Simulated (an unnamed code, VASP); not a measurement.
## Two plane-wave programs on NaH

Contents of POSCAR:

```
NaH
1.0
    0.0000000000      2.3975122917      2.3975122917
    2.3975122917      0.0000000000      2.3975122917
    2.3975122917      2.3975122917      0.0000000000
Na H
1 1
Direct
    0.0000000000      0.0000000000      0.0000000000
    0.5000000000      0.5000000000      0.5000000000
```

INCAR.step1

```
SYSTEM = NaH
ALGO = Normal ; EDIFF = 1E-5
ENCUT = 520 ; GGA = PE
ISIF = 2 ; ISMEAR = 0
LASPH = .True. ; LCHARG = .False.
LREAL = .False. ; LWAVE = .True.
NBANDS = 11 ; NELM = 100
PREC = Accurate ; SIGMA = 0.01
```

The input INCAR.step2:

```
SYSTEM = NaH
ALGO = Normal ; EDIFF = 1E-7
ENCUT = 520 ; GGA = PE
HFSCREEN = 0.2079 ; ISIF = 2
ISMEAR = 0 ; ISTART = 1
LASPH = .True. ; LCHARG = .False.
LHFCALC = .True. ; LREAL = .False.
LWAVE = .False. ; NBANDS = 11
NELM = 100 ; PREC = Accurate
PRECFOCK = Normal ; SIGMA = 0.01
```

The input KPOINTS:

```
k-points
0
Gamma
  4 4 4
  0 0 0
```

Input for the unnamed code:

```yaml
crystal:
  lattice:
    - [0.0, 2.3975122917, 2.3975122917]
    - [2.3975122917, 0.0, 2.3975122917]
    - [2.3975122917, 2.3975122917, 0.0]
  atoms:
    - { symbol: Na, position: [0.0, 0.0, 0.0] }
    - { symbol: H, position: [0.5, 0.5, 0.5] }
kpoints:
  mp_grid: { grid: [4, 4, 4] }
hamiltonian:
  xc: hse06
scf:
  occupations: { method: fixed }
  n_extra_bands: 4
output:
  forces: true
  stress: true
  eigenvalues: true
  write_density: true
  write_potential: true
  elf: true
  volumetric_format: npy
```

Alike in both runs: task single point; functional HSE06; k mesh 4 × 4 × 4; no spin polarisation.

```csv
,VASP,unnamed code
version,VASP 6.6.1,unnamed code
potentials or method,"VASP PAW PBE potentials, release 64 (Na_pv, H)","plane waves, PAW"
plane-wave cutoff (eV),520,420
occupations,"gaussian, width 0.01 eV",fixed
valence electrons in the cell,8,10
```

|  | VASP | unnamed code | unnamed code less VASP |
| --- | --- | --- | --- |
| gap on the k mesh at the Fermi level (eV) | 4.85 | 4.85 | +0.003 |
| pressure (GPa) | 0.2 | 0.2 | -0.01 |

VASP's potentials hold 8 valence electrons a cell and the unnamed code's 10, so a difference there can come from the potentials and not from the codes. The unnamed code's warnings: stress exchange threshold loose, stress scf threshold loose.

The k mesh is coarse, so the values compare programs but aren't converged.

Run times:

|  | unnamed code | VASP |
| --- | --- | --- |
| wall time | 1.1 s | not given |
| run on | 4 threads | 1 core |
| processor | Intel Xeon 6975P-C (Granite Rapids) | Intel Xeon Platinum 8488C (Sapphire Rapids) |
| launch command | `dft run input.yaml --threads 4 --pin off --max-ram 3686MiB --backend cpu --events-out ev --progress --plain --runs-dir out` | `mpirun -np 1 vasp_std > vasp.out` |

Each run was timed once on a host shared with other jobs, which can slow it. A time includes anything else that the run computed. The unnamed code was a development build. These times show the scale of the cost.
